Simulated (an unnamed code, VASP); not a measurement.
Two plane-wave programs on WSe2

```
W Se
1.0
     3.31794    0.00000    0.00000
    -1.65897    2.87342    0.00000
     0.00000    0.00000   16.65814
W Se
1 2
Direct
  0.00000 0.00000 0.00000
  0.29391 0.58781 0.08798
  0.33333 0.66667 0.90021
```

Alike in both runs: task single point; functional r2SCAN; k mesh 12 × 12 × 2; occupations gaussian, width 0.05 eV; no spin polarisation.

|  | VASP | unnamed code |
| --- | --- | --- |
| version | VASP 6.6.1 | unnamed code |
| potentials or method | VASP PAW PBE potentials, release 64 (W_sv, Se) | scalar-relativistic, plane waves, PAW |
| plane-wave cutoff (eV) | 520 | 500 |
| valence electrons in the cell | 26 | 46 |

```tsv
	VASP	unnamed code	unnamed code less VASP
gap on the k mesh at the Fermi level (eV)	1.03	1.04	+0.010
least direct gap on the mesh (eV)	1.37	1.37	+0.004
rms of the force components (eV/Å)	2.892	2.868	-0.0237
```

VASP's potentials were made for PBE, not for r2SCAN. Atom by atom the forces differ by 0.033 eV/Å (rms over components). VASP's potentials hold 26 valence electrons a cell and the unnamed code's 46, so a difference there can come from the potentials and not from the codes.

Spin-orbit coupling is off throughout.

Cost of the runs:

- unnamed code: 9.8 s of wall time on 2 threads of an AMD EPYC 9R45 (Zen 5), started by `dft run input.yaml --threads 2 --pin off --max-ram 5120MiB --backend cpu --events-out ev --progress --plain --runs-dir out`.

Each run was timed once on a host shared with other jobs, which can slow it. A time includes anything else that the run computed. The unnamed code was a development build. These times show the scale of the cost.
